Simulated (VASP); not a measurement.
A run of VASP 6.6.1 is set up as follows.

Contents of INCAR:

```
ALGO = Normal ; EDIFF = 1E-6
ENCUT = 600 ; GGA = PS
GGA_COMPAT = F ; ISIF = 2
ISMEAR = -1 ; ISPIN = 2
LASPH = T ; LCHARG = F
LMAXMIX = 6 ; LORBIT = 11
LREAL = F ; LWAVE = F
MAGMOM = 1 0 0 ; NBANDS = 23
NELM = 200 ; PREC = Accurate
SIGMA = 0.02
```

The input KPOINTS:

```
k-points
0
Gamma
  6 6 6
```

File POSCAR:

```
CeO2
1.0
    0.0000000000      2.7036500000      2.7036500000
    2.7036500000      0.0000000000      2.7036500000
    2.7036500000      2.7036500000      0.0000000000
Ce O
1 2
Direct
    0.0000000000      0.0000000000      0.0000000000
    0.2500000000      0.2500000000      0.2500000000
    0.7500000000      0.7500000000      0.7500000000
```

Potentials or basis: VASP PAW PBE potentials, release 64 (Ce, O).

Run with:

```bash
$ cat potpaw_PBE.64/Ce/POTCAR potpaw_PBE.64/O/POTCAR > POTCAR
$ mpirun -np 1 vasp_std > vasp.out
```

What does it give for the band gap on the k mesh?

2.07 eV (least direct gap 2.15 eV).

Predict the pressure.

-1.0 GPa.

What does it give for the net moment?

0.00 μB per cell.

Caveat: the magnetic or orbital state may not be the lowest; the moments typed at the start vanished in this run; the PAW data sets were made with another functional, which shifts forces and pressure a little; spin-orbit coupling is left out, which moves the levels of the heavy elements. As with any semilocal functional, this PBEsol gap is likely too small.

Run time: the PBEsol single point behind this (3 atoms in its input) took 65 s (wall time) on one MPI rank of Intel Xeon (Emerald Rapids). The host was shared with other jobs, which can slow a run.
